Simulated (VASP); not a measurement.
A run of VASP 6.6.1:

File INCAR:

```
SYSTEM = LaF2
ALGO = Normal
EDIFF = 1E-6
ENCUT = 520
GGA = PE
ISIF = 2
ISMEAR = 0
LASPH = .TRUE.
LCHARG = .FALSE.
LREAL = .FALSE.
LWAVE = .FALSE.
NBANDS = 20
NELM = 60
PREC = Accurate
SIGMA = 0.05
```

Contents of KPOINTS:

```
k-points
0
G
  10 10 6
  0 0 0
```

File POSCAR:

```
LaF2
1.0
    3.6600734977      0.0072722837      0.0293695826
   -1.8237387664      3.2011570104     -0.0467192550
    0.0450649451     -0.0567581064      5.5234390094
La F
1 2
Direct
   -0.0251572053      0.0321052238      0.0272065354
    0.3359470510      0.6463350585      0.2229697775
    0.6892101544      0.3215597176      0.7498236871
```

Potentials or basis: VASP PAW PBE potentials, release 64 (La, F).

Run with:

```sh
$ cat potpaw_PBE.64/La/POTCAR potpaw_PBE.64/F/POTCAR > POTCAR
$ mpirun -np 1 vasp_std > vasp.out
```

Hardware: 1 thread of Intel Xeon 8259CL (shared host).

Problem. How long does it take, and how much memory?

Solution. It took 5.2 min on 1 thread of Intel Xeon 8259CL, with other jobs on the host, peak memory 0.51 GiB. Counts: scf iterations 14, k points 304.
